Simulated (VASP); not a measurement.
Runs of VASP 6.6.1 on SnS. It takes space group Fm-3m (No. 225, cubic). The conventional cell has a = 5.800 Å, b = 5.800 Å, c = 5.800 Å, α = 90.00°, β = 90.00°, γ = 90.00°. Sn (site symmetry m-3m) has 6 S at 2.90 Å within 3.8 Å. S (site symmetry m-3m) has 6 Sn at 2.90 Å within 3.8 Å. 

```tsv
task	level	spin	screening parameter	exchange at q = 0	pressure (GPa)
single point	HSE06	SOC, no magnetisation	0.2 1/Å	-	(a)
band structure	HSE06	off	0.2 1/Å	-	-0.3
band structure	PBE0	off	-	truncated	-0.2
band structure	HSE03	off	0.3 1/Å	-	-0.2
```

Alike in all rows: potentials or basis VASP PAW PBE potentials, release 64 (Sn_d, S); cell as given; k mesh 6 × 6 × 6; cutoff (eV) 520; smearing gaussian 0.02 eV.

Task: Fill in the values left out.

Result: (a) -0.4.

Caveats: the PAW data sets were made with another functional, which shifts forces and pressure a little.

Time and hardware: 4 timed runs behind this (inputs of 2 atoms) took 18 to 24 min of wall time each, on 4 MPI ranks of Intel Xeon 6975P-C (Granite Rapids). The hosts were shared with other jobs, which can slow a run.
